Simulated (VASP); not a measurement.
A run of VASP 6.6.1:

File INCAR:

```
PREC = Accurate ; ENCUT = 400
EDIFF = 1E-6 ; ISMEAR = 0
SIGMA = 0.05 ; LREAL = False
LASPH = True ; NELM = 120
ALGO = Normal ; ISIF = 2
LWAVE = False ; LCHARG = False
GGA = PS ; NBANDS = 34
GGA_COMPAT = False ; NELMDL = -8
```

Contents of KPOINTS:

```
regular mesh
0
Gamma
  3 3 1
```

File POSCAR:

```
Al12Cl
1.0
    5.7275650000      0.0000000000      0.0000000000
    2.8637820000      4.9602170000      0.0000000000
    0.0000000000      0.0000000000     16.6765370000
Al Cl
12 1
Direct
    0.1666666208      0.1666667003      0.0599644878
    0.6666667081      0.1666667003      0.0599644878
    0.1666666712      0.6666665995      0.0599644878
    0.6666667585      0.6666665995      0.0599644878
   -0.1703105485      0.3335902441      0.1942282741
    0.3328579963      0.3347486612      0.1974031539
   -0.1666160970      0.8330821010      0.1994229377
    0.3314813474      0.8384252141      0.1964428226
   -0.0019226252      0.0127998432      0.3331465040
    0.4915277070      0.0017400448      0.3321088785
   -0.0032594620      0.4844725543      0.3354770838
    0.5137750914      0.4940535868      0.3313879254
    1.0177851913      0.6409060329      0.4578564483
```

Potentials or basis: VASP PAW PBE potentials, release 64 (Al, Cl).

Command:

```sh
$ cat potpaw_PBE.64/Al/POTCAR potpaw_PBE.64/Cl/POTCAR > POTCAR
$ mpirun -np 1 vasp_std > vasp.out
```

Hardware: 1 thread of Intel Xeon 8259CL (shared host).

Problem. Estimate the wall time of this run.

Solution. Wall time 4 min on 1 thread of Intel Xeon 8259CL, on a shared host, peak memory 0.42 GiB. Counts: scf iterations 25, k points 5.
